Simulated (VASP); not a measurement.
# PbS (Fm-3m) in VASP: a series of runs

Runs on PbS. Level: PBE. Tasks: single point.

Everything below comes from runs of VASP 6.6.1. Logs are shortened: lines on timing, memory, paths and dates and some standing lists are left out, and cuts for length are marked.

### Step 1. The cell of the first run

The structure is cubic, space group Fm-3m (No. 225). The conventional cell has a = 5.831 Å, b = 5.831 Å, c = 5.831 Å, α = 90.00°, β = 90.00°, γ = 90.00°. Pb (site symmetry m-3m) has 6 S at 2.92 Å within 3.8 Å. S (site symmetry m-3m) has 6 Pb at 2.92 Å within 3.8 Å.

### Step 2. Single point, PBE

INCAR reads:

```
SYSTEM = PbS
ALGO = Normal
EDIFF = 1E-6
ENCUT = 500
GGA = PE
GGA_COMPAT = .FALSE.
ISIF = 2
ISMEAR = 0
LASPH = .TRUE.
LCHARG = .TRUE.
LELF = .TRUE.
LREAL = .FALSE.
LVHAR = .TRUE.
LWAVE = .FALSE.
NBANDS = 17
NELM = 120
PREC = Accurate
SIGMA = 0.01
```

KPOINTS reads:

```
k-points
0
G
  6 6 6
  0 0 0
```

POSCAR reads:

```
PbS
1.0
    0.0000000000      2.9154733381      2.9154733381
    2.9154733381      0.0000000000      2.9154733381
    2.9154733381      2.9154733381      0.0000000000
Pb S
1 1
Direct
    0.0000000000      0.0000000000      0.0000000000
    0.5000000000      0.5000000000      0.5000000000
```

Potentials or basis: VASP PAW PBE potentials, release 64 (Pb_d, S).

On the command line:

```bash
> cat potpaw_PBE.64/Pb_d/POTCAR potpaw_PBE.64/S/POTCAR > POTCAR
> mpirun -np 1 vasp_std > vasp.out
```

OUTCAR:

```text
SYSTEM = PbS
   EDIFF = 1E-6
   ENCUT = 500
   GGA = PE
   ISIF = 2
   ISMEAR = 0
   LASPH = .TRUE.
   LREAL = .FALSE.
   NELM = 120
   PREC = Accurate

 ion  position               nearest neighbor table
   1  0.000  0.000  0.000-   2 2.92   2 2.92   2 2.92   2 2.92   2 2.92   2 2.92
   2  0.500  0.500  0.500-   1 2.92   1 2.92   1 2.92   1 2.92   1 2.92   1 2.92

  LATTYP: Found a face centered cubic cell.
 ALAT       =     5.8309466762

  Lattice vectors:

 A1 = (   0.0000000000,   2.9154733381,   2.9154733381)
 A2 = (   2.9154733381,   0.0000000000,   2.9154733381)
 A3 = (   2.9154733381,   2.9154733381,   0.0000000000)

Analysis of symmetry for initial positions (statically):
=====================================================================
 Subroutine PRICEL returns:
 Original cell was already a primitive cell.

 Routine SETGRP: Setting up the symmetry group for a
 face centered cubic supercell.

 Subroutine GETGRP returns: Found 48 space group operations
 (whereof 48 operations were pure point group operations)
 out of a pool of 48 trial point group operations.

The static configuration has the point symmetry O_h .

Analysis of symmetry for dynamics (positions and initial velocities):
=====================================================================
 Subroutine PRICEL returns:
 Original cell was already a primitive cell.

 Routine SETGRP: Setting up the symmetry group for a
 face centered cubic supercell.

 Subroutine GETGRP returns: Found 48 space group operations
 (whereof 48 operations were pure point group operations)
 out of a pool of 48 trial point group operations.

The dynamic configuration has the point symmetry O_h .

 Subroutine INISYM returns: Found 48 space group operations
 (whereof 48 operations are pure point group operations),
 and found     1 'primitive' translations

----------------------------------------------------------------------------------------

                                     Primitive cell

  volume of cell :      49.5630

  direct lattice vectors                    reciprocal lattice vectors
     0.000000000  2.915473338  2.915473338    -0.171498739  0.171498739  0.171498739
     2.915473338  0.000000000  2.915473338     0.171498739 -0.171498739  0.171498739
     2.915473338  2.915473338  0.000000000     0.171498739  0.171498739 -0.171498739

  length of vectors
     4.123101935  4.123101935  4.123101935     0.297044529  0.297044529  0.297044529

  position of ions in fractional coordinates (direct lattice)
     0.000000000  0.000000000  0.000000000
     0.500000000  0.500000000  0.500000000

  ion indices of the primitive-cell ions
   primitive index   ion index
                 1           1
                 2           2

----------------------------------------------------------------------------------------

 KPOINTS: k-points

Automatic generation of k-mesh.
 Grid dimensions read from file:
 generate k-points for:    6    6    6

 Generating k-lattice:

  Cartesian coordinates                     Fractional coordinates (reciprocal lattice)
    -0.028583123  0.028583123  0.028583123     0.166666667  0.000000000  0.000000000
     0.028583123 -0.028583123  0.028583123     0.000000000  0.166666667  0.000000000
     0.028583123  0.028583123 -0.028583123     0.000000000  0.000000000  0.166666667

  Length of vectors
     0.049507421  0.049507421  0.049507421

  Shift w.r.t. Gamma in fractional coordinates (k-lattice)
     0.000000000  0.000000000  0.000000000

 Subroutine IBZKPT returns following result:
 ===========================================

 Found     16 irreducible k-points:

 Following reciprocal coordinates:
            Coordinates               Weight
  0.000000  0.000000  0.000000      1.000000
  0.166667  0.000000  0.000000      8.000000
  0.333333  0.000000  0.000000      8.000000
  0.500000  0.000000  0.000000      4.000000
  0.166667  0.166667  0.000000      6.000000
  0.333333  0.166667  0.000000     24.000000
[... 8 lines left out ...]
 -0.333333  0.333333  0.166667     24.000000
 -0.333333  0.500000  0.166667     12.000000
   k-points           NKPTS =     16   k-points in BZ     NKDIM =     16   number of bands    NBANDS=     17
   number of dos      NEDOS =    301   number of ions     NIONS =      2
   total plane-waves  NPLWV =  27000
   dimension x,y,z NGX =    30 NGY =   30 NGZ =   30
   dimension x,y,z NGXF=    60 NGYF=   60 NGZF=   60
   ions per type =               1   1
   NGX,Y,Z   is equivalent  to a cutoff of  12.10, 12.10, 12.10 a.u.
   NGXF,Y,Z  is equivalent  to a cutoff of  24.19, 24.19, 24.19 a.u.
 SYSTEM =  PbS
   PREC   = accura    normal or accurate (medium, high low for compatibility)
   ISTART =      0    job   : 0-new  1-cont  2-samecut
   ICHARG =      2    charge: 1-file 2-atom 10-const
   ISPIN  =      1    spin polarized calculation?
   LNONCOLLINEAR =      F non collinear calculations
   LSORBIT =      F    spin-orbit coupling
   LASPH  =      T    aspherical Exc in radial PAW
   ENCUT  =  500.0 eV  36.75 Ry    6.06 a.u.   7.52  7.52  7.52*2*pi/ulx,y,z
   NELM   =    120;   NELMIN=  2; NELMDL= -5     # of ELM steps
   EDIFF  = 0.1E-05   stopping-criterion for ELM
   LREAL  =      F    real-space projection
   EDIFFG = 0.1E-04   stopping-criterion for IOM
   NSW    =      0    number of steps for IOM
   IBRION =     -1    ionic relax: 0-MD 1-quasi-New 2-CG
   NFREE  =      0    steps in history (QN), initial steepest desc. (CG)
   ISIF   =      2    stress and relaxation
   ISYM   =      2    0-nonsym 1-usesym 2-fastsym
   POTIM  = 0.5000    time-step for ionic-motion
   TEBEG  =    0.0;   TEEND  =   0.0 temperature during run
   PSTRESS=    0.0 pullay stress
   NELECT =      20.0000    total number of electrons
   NUPDOWN=      -1.0000    fix difference up-down
   EMIN   =  10.00;   EMAX   =-10.00  energy-range for DOS
   EFERMI =   0.00;   METHOD = LEGACY
   ISMEAR =     0;   SIGMA  =   0.01  broadening in eV -4-tet -1-fermi 0-gaus
   EFERMI_NEDOS =   21; number of points for ismear=-14 and -15
   IALGO  =     38    algorithm
   IMIX   =      4    mixing-type and parameters
     AMIX     =   0.40;   BMIX     =  1.00
     AMIX_MAG =   1.60;   BMIX_MAG =  1.00
  volume/ion in A,a.u.               =      24.78       167.23
  Fermi-wavevector in a.u.,A,eV,Ry     =   1.209760  2.286114 19.912376  1.463518
  Thomas-Fermi vector in A             =   2.345327
   LORBIT       =      0    0 simple, 1 ext, 2 COOP (PROOUT), +10 PAW based schemes
   GGA     = PE    functional components
   LHFCALC =     F    Hartree Fock is set to
   AEXX    =    0.0000 exact exchange contribution
   IVDW    =     0    specifies the selected vdW correction
   LEPSILON=     F    determine dielectric tensor
   LRPA    =     F    only Hartree local field effects (RPA)
 non-spin polarized calculation
 Gauss-broadening in eV      SIGMA  =   0.01
  energy-cutoff  :      500.00
  volume of cell :       49.56
 maximum number of plane-waves:      1278
   NGX = 15   NGY = 15   NGZ = 15

 number of electron      19.9999995 magnetization

 Free energy of the ion-electron system (eV)
  ---------------------------------------------------
  ext. energy  EPLUGINS =         0.00000000
  ---------------------------------------------------
  free energy    TOTEN  =        -8.69398865 eV

  energy without entropy =       -8.69398865  energy(sigma->0) =       -8.69398865

 E-fermi :   6.6484     XC(G=0):  -9.9272

 val. band max:        6.5824408976   @ k =   0.5000   0.0000   0.0000
 cond. band min:       6.7434846551   @ k =   0.5000   0.0000   0.0000
 fundamental gap:      0.1610437575
 Fermi energy:         6.6483573228

 k-point     1 :       0.0000    0.0000    0.0000
  band No.  band energies     occupation
      1     -10.3994      2.00000
      2     -10.3994      2.00000
      3     -10.3994      2.00000
      4     -10.3846      2.00000
      5     -10.3846      2.00000
      6      -7.5638      2.00000
[... 9 lines left out ...]
     16      13.1087      0.00000
     17      15.0124      0.00000

 k-point     2 :       0.1667    0.0000    0.0000
  band No.  band energies     occupation
      1     -10.3990      2.00000
      2     -10.3990      2.00000
      3     -10.3984      2.00000
      4     -10.3810      2.00000
      5     -10.3810      2.00000
      6      -7.3105      2.00000
[... 9 lines left out ...]
     16      13.7456      0.00000
     17      17.0197      0.00000

 k-point     3 :       0.3333    0.0000    0.0000
  band No.  band energies     occupation
      1     -10.4167      2.00000
      2     -10.4167      2.00000
      3     -10.3974      2.00000
      4     -10.3547      2.00000
      5     -10.3547      2.00000
      6      -6.6603      2.00000
[... 9 lines left out ...]
     16      15.1730      0.00000
     17      19.0490      0.00000

 k-point     4 :       0.5000    0.0000    0.0000
  band No.  band energies     occupation
      1     -10.4261      2.00000
      2     -10.4261      2.00000
      3     -10.3974      2.00000
      4     -10.3409      2.00000
      5     -10.3409      2.00000
      6      -6.1919      2.00000
[... 9 lines left out ...]
     16      16.5437      0.00000
     17      17.1708      0.00000

 k-point     5 :       0.1667    0.1667    0.0000
  band No.  band energies     occupation
      1     -10.4157      2.00000
      2     -10.4074      2.00000
      3     -10.3817      2.00000
      4     -10.3817      2.00000
      5     -10.3768      2.00000
      6      -7.2162      2.00000
[... 9 lines left out ...]
     16      15.0621      0.00000
     17      15.9370      0.00000

 k-point     6 :       0.3333    0.1667    0.0000
  band No.  band energies     occupation
      1     -10.4498      2.00000
      2     -10.4059      2.00000
      3     -10.3903      2.00000
      4     -10.3659      2.00000
      5     -10.3508      2.00000
      6      -6.6749      2.00000
[... 9 lines left out ...]
     16      16.1117      0.00000
     17      18.1052      0.00000

 k-point     7 :       0.5000    0.1667    0.0000
  band No.  band energies     occupation
      1     -10.4615      2.00000
      2     -10.4066      2.00000
      3     -10.3924      2.00000
      4     -10.3579      2.00000
      5     -10.3385      2.00000
      6      -6.0754      2.00000
[... 9 lines left out ...]
     16      16.8305      0.00000
     17      17.3858      0.00000

 k-point     8 :      -0.3333    0.1667    0.0000
  band No.  band energies     occupation
      1     -10.4422      2.00000
      2     -10.4125      2.00000
      3     -10.3881      2.00000
      4     -10.3563      2.00000
      5     -10.3542      2.00000
      6      -6.2442      2.00000
[... 9 lines left out ...]
     16      16.5923      0.00000
     17      17.8246      0.00000

 k-point     9 :      -0.1667    0.1667    0.0000
  band No.  band energies     occupation
      1     -10.4111      2.00000
      2     -10.4047      2.00000
      3     -10.3961      2.00000
      4     -10.3794      2.00000
      5     -10.3628      2.00000
      6      -6.9095      2.00000
[... 9 lines left out ...]
     16      15.6549      0.00000
     17      16.4644      0.00000

 k-point    10 :       0.3333    0.3333    0.0000
  band No.  band energies     occupation
      1     -10.5203      2.00000
      2     -10.4233      2.00000
      3     -10.3611      2.00000
      4     -10.3445      2.00000
      5     -10.3445      2.00000
      6      -6.2904      2.00000
[... 9 lines left out ...]
     16      17.6918      0.00000
     17      17.9680      0.00000

 k-point    11 :       0.5000    0.3333    0.0000
  band No.  band energies     occupation
      1     -10.5452      2.00000
      2     -10.4167      2.00000
      3     -10.3691      2.00000
      4     -10.3398      2.00000
      5     -10.3317      2.00000
      6      -5.8123      2.00000
[... 9 lines left out ...]
     16      18.0125      0.00000
     17      18.3953      0.00000

 k-point    12 :      -0.3333    0.3333    0.0000
  band No.  band energies     occupation
      1     -10.5049      2.00000
      2     -10.3893      2.00000
      3     -10.3882      2.00000
      4     -10.3594      2.00000
      5     -10.3422      2.00000
      6      -5.7769      2.00000
[... 9 lines left out ...]
     16      16.8944      0.00000
     17      18.5630      0.00000

 k-point    13 :       0.5000    0.5000    0.0000
  band No.  band energies     occupation
      1     -10.5880      2.00000
      2     -10.4313      2.00000
      3     -10.3533      2.00000
      4     -10.3251      2.00000
      5     -10.3251      2.00000
      6      -5.6608      2.00000
[... 9 lines left out ...]
     16      18.7348      0.00000
     17      18.7348      0.00000

 k-point    14 :       0.5000    0.3333    0.1667
  band No.  band energies     occupation
      1     -10.4888      2.00000
      2     -10.4012      2.00000
      3     -10.3908      2.00000
      4     -10.3514      2.00000
      5     -10.3453      2.00000
      6      -6.1215      2.00000
[... 9 lines left out ...]
     16      17.1770      0.00000
     17      17.5812      0.00000

 k-point    15 :      -0.3333    0.3333    0.1667
  band No.  band energies     occupation
      1     -10.5032      2.00000
      2     -10.3969      2.00000
      3     -10.3769      2.00000
      4     -10.3731      2.00000
      5     -10.3340      2.00000
      6      -5.7762      2.00000
[... 9 lines left out ...]
     16      17.9003      0.00000
     17      18.3957      0.00000

 k-point    16 :      -0.3333    0.5000    0.1667
  band No.  band energies     occupation
      1     -10.5471      2.00000
      2     -10.4060      2.00000
      3     -10.3743      2.00000
      4     -10.3530      2.00000
      5     -10.3251      2.00000
      6      -5.6342      2.00000
[... 9 lines left out ...]
     16      18.5041      0.00000
     17      18.7207      0.00000

------------------------ aborting loop because EDIFF is reached ----------------------------------------

  FORCE on cell =-STRESS in cart. coord.  units (eV):
  Direction    XX          YY          ZZ          XY          YZ          ZX
  --------------------------------------------------------------------------------------
  -------------------------------------------------------------------------------------
  Total        1.7530407      1.7530407      1.7530407     -0.0000000      0.0000000      0.0000000
  in kB       56.6689758     56.6689758     56.6689758     -0.0000000      0.0000000      0.0000000
  external PRESSURE =      56.6689758 kB  Pullay stress =       0.0000000 kB

 VOLUME and BASIS-vectors are now :
 -----------------------------------------------------------------------------
  energy-cutoff  :      500.00
  volume of cell :       49.56
      direct lattice vectors                 reciprocal lattice vectors
     0.000000000  2.915473338  2.915473338    -0.171498739  0.171498739  0.171498739
     2.915473338  0.000000000  2.915473338     0.171498739 -0.171498739  0.171498739
     2.915473338  2.915473338  0.000000000     0.171498739  0.171498739 -0.171498739

 POSITION                                       TOTAL-FORCE (eV/Angst)
 -----------------------------------------------------------------------------------
      0.00000      0.00000      0.00000         0.000000      0.000000      0.000000
      2.91547      2.91547      2.91547        -0.000000     -0.000000     -0.000000
 -----------------------------------------------------------------------------------
    total drift:                               -0.000000      0.000000      0.000000

  FREE ENERGIE OF THE ION-ELECTRON SYSTEM (eV)
  ---------------------------------------------------
  free  energy   TOTEN  =        -8.6939886528 eV

  energy  without entropy=       -8.6939886528  energy(sigma->0) =       -8.69398865
```

Wall time 9.4 s (1 thread of Intel Xeon 8481C, shared host); peak memory 0.17 GiB.

Results:

| Property | Result |
| --- | --- |
| Free energy | -8.6940 eV |
| Pressure | 5.7 GPa |
| Band gap on the k mesh | 0.16 eV |

Caveat: the cell stands under pressure; spin-orbit coupling is left out, which moves the levels of the heavy elements. A k mesh can miss the band edges.

### Step 3. Single point, PBE

This run uses another cell than the first one, of 25.43 Å³/atom.

INCAR reads:

```
  PREC = Accurate
  ENCUT = 500
  EDIFF = 1E-6
  ISMEAR = 0
  SIGMA = 0.01
  LREAL = F
  LASPH = T
  NELM = 120
  ALGO = Normal
  ISIF = 2
  LWAVE = F
  LCHARG = F
  GGA = PE
  NBANDS = 17
  GGA_COMPAT = F
```

KPOINTS reads:

```
regular mesh
0
Gamma
  6 6 6
```

POSCAR reads:

```
PbS
1.0
    0.0000000000      2.9408265528      2.9408265528
    2.9408265528      0.0000000000      2.9408265528
    2.9408265528      2.9408265528      0.0000000000
Pb S
1 1
Direct
    0.0000000000      0.0000000000      0.0000000000
    0.5000000000      0.5000000000      0.5000000000
```

Potentials or basis: VASP PAW PBE potentials, release 64 (Pb_d, S).

On the command line:

```bash
> cat potpaw_PBE.64/Pb_d/POTCAR potpaw_PBE.64/S/POTCAR > POTCAR
> mpirun -np 1 vasp_std > vasp.out
```

Wall time 12 s (1 thread of Intel Xeon 8481C, shared host); peak memory 0.17 GiB.

Results (log left out):

* Free energy: -8.7330 eV
* Pressure: 3.8 GPa
* Band gap on the k mesh: 0.27 eV

Levels at points of the mesh, in eV from the valence-band top:
| k point | band 6 | band 7 | band 8 | band 9 | band 10 | band 11 | band 12 | band 13 | band 14 | band 15 |
| --- | --- | --- | --- | --- | --- | --- | --- | --- | --- | --- |
| (0.00, 0.00, 0.00) | -13.86 | -6.02 | -2.33 | -2.33 | -2.33 | 5.26 | 5.26 | 5.26 | 6.63 | 6.63 |
| (0.50, 0.00, 0.00) | -12.56 | -9.03 | -1.92 | -1.92 | 0.00 | 0.27 | 1.88 | 1.88 | 8.66 | 10.05 |
| (0.50, 0.50, 0.00) | -12.08 | -7.27 | -5.45 | -3.64 | -3.64 | 3.72 | 5.63 | 5.75 | 5.75 | 11.16 |

Caveat: the cell stands under pressure; spin-orbit coupling is left out, which moves the levels of the heavy elements.

### Step 4. Single point, PBE

This run uses another cell than the first one, of 23.48 Å³/atom.

INCAR reads:

```
  ALGO = Normal
  EDIFF = 1E-6
  ENCUT = 500
  GGA = PE
  GGA_COMPAT = F
  ISIF = 2
  ISMEAR = 0
  LASPH = T
  LCHARG = T
  LELF = T
  LREAL = F
  LVHAR = T
  LWAVE = F
  NBANDS = 17
  NELM = 120
  PREC = Accurate
  SIGMA = 0.01
```

KPOINTS reads:

```
k-points
0
Gamma
  6 6 6
```

POSCAR reads:

```
PbS
1.0
    0.0000000000      2.8634001424      2.8634001424
    2.8634001424      0.0000000000      2.8634001424
    2.8634001424      2.8634001424      0.0000000000
Pb S
1 1
Direct
    0.0000000000      0.0000000000      0.0000000000
    0.5000000000      0.5000000000      0.5000000000
```

On the command line:

```bash
> cat potpaw_PBE.64/Pb_d/POTCAR potpaw_PBE.64/S/POTCAR > POTCAR
> mpirun -np 1 vasp_std > vasp.out
```

It took 11 s on 1 thread of Intel Xeon 8481C, shared host; peak memory 0.17 GiB.

It converged, with:

```
Free energy            : -8.5677 eV
Pressure               : 9.6 GPa
Band gap on the k mesh : 0.08 eV
```

Levels at points of the mesh, in eV from the valence-band top:
```csv
k point,band 8,band 9,band 10,band 11,band 12,band 13
"(0.00, 0.00, 0.00)",-2.81,-2.81,-2.81,5.47,5.47,5.47
"(0.50, 0.00, 0.00)",-2.32,-2.32,0.00,0.08,1.63,1.63
"(0.50, 0.50, 0.00)",-6.23,-4.25,-4.25,3.30,5.86,6.03
```

Caveat: the cell stands under pressure; spin-orbit coupling is left out, which moves the levels of the heavy elements. A k mesh can miss the band edges.

### Step 5. The runs side by side

```csv
cell,gap on the mesh (eV),pressure (GPa)
"a = 4.123 Å, angles 60.0°, 2 atoms",0.16,5.7
"a = 4.159 Å, angles 60.0°, 2 atoms",0.27,3.8
"a = 4.049 Å, angles 60.0°, 2 atoms",0.08,9.6
```

Alike in all rows: task single point; level PBE; potentials or basis VASP PAW PBE potentials, release 64 (Pb_d, S); no spin polarisation; k mesh 6 × 6 × 6; cutoff (eV) 500; smearing gaussian 0.01 eV.

Caveats: the cell stands under pressure; spin-orbit coupling is left out, which moves the levels of the heavy elements.

Total energies depend on the potentials used, so only differences within one code and one set of settings carry meaning.
